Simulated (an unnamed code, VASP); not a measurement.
## One calculation of TlIn, two programs

The input INCAR:

```
PREC = Accurate
ENCUT = 500
EDIFF = 1E-6
ISMEAR = -1
SIGMA = 0.1
LREAL = F
LASPH = T
NELM = 120
ALGO = Normal
ISIF = 2
LWAVE = F
LCHARG = F
GGA = CA
NBANDS = 20
GGA_COMPAT = F
```

Contents of KPOINTS:

```
Automatic mesh
0
Gamma
  5 5 5
```

File POSCAR:

```
TlIn
1.0
    0.0000000000      3.2499810000      3.2499810000
    3.2499810000      0.0000000000      3.2499810000
    3.2499810000      3.2499810000      0.0000000000
Tl In
1 1
Direct
    0.2500000000      0.2500000000      0.2500000000
    0.0000000000      0.0000000000      0.0000000000
```

Input for the unnamed code:

```yaml
crystal:
  lattice:
    - [0.0, 3.249981, 3.249981]
    - [3.249981, 0.0, 3.249981]
    - [3.249981, 3.249981, 0.0]
  atoms:
    - { symbol: Tl, position: [0.25, 0.25, 0.25] }
    - { symbol: In, position: [0.0, 0.0, 0.0] }
  symmetry: { tolerance: 0.0003 }
kpoints:
  mp_grid: { grid: [5, 5, 5], shift: [0, 0, 0] }
magnetization:
  spin_polarized: false
scf:
  occupations: { method: fermi_dirac }
hamiltonian:
  pseudopotentials: { kind: paw }
  xc: lda
basis:
  ecutwfc: 420
output:
  forces: true
  stress: true
  eigenvalues: true
```

Alike in both runs: task single point; functional LDA; k mesh 5 × 5 × 5; no spin polarisation.

|  | VASP | unnamed code |
| --- | --- | --- |
| version | VASP 6.6.1 | unnamed code |
| potentials or method | VASP PAW LDA potentials, release 64 (Tl_d, In_d), cutoff 500 eV | PAW plane waves |
| occupations | fermi-dirac, width 0.1 eV | fermi-dirac |
| valence electrons in the cell | 26 | 26 |

The unnamed code gave:

| Quantity | Value |
| --- | --- |
| gap on the k mesh at the Fermi level (eV) | none |
| pressure (GPa) | 1.2 |

Question: Which values does VASP return?

Answer: gap on the k mesh at the Fermi level (eV): none; pressure (GPa): 1.3.

LDA's correlation is that of Perdew and Zunger in VASP and of Perdew and Wang (1992) in the unnamed code. A gap of «none» marks a metal or a gap that the smearing closes.

Neither program's run includes spin-orbit coupling.

How long it took:

|  | unnamed code | VASP |
| --- | --- | --- |
| wall time | 1.7 s | not given |
| run on | 1 thread | 1 core |
| processor | Arm Neoverse V1 | AMD EPYC 7R13 |
| launch command | `dft run input.yaml --threads 1 --pin off --max-ram 2560MiB --backend cpu --events-out ev --progress --plain --runs-dir out` | `mpirun -np 1 vasp_std > vasp.out` |

Each run was timed once on a host shared with other jobs, which can slow it. A time includes anything else that the run computed. The unnamed code was a development build. These times show the scale of the cost.
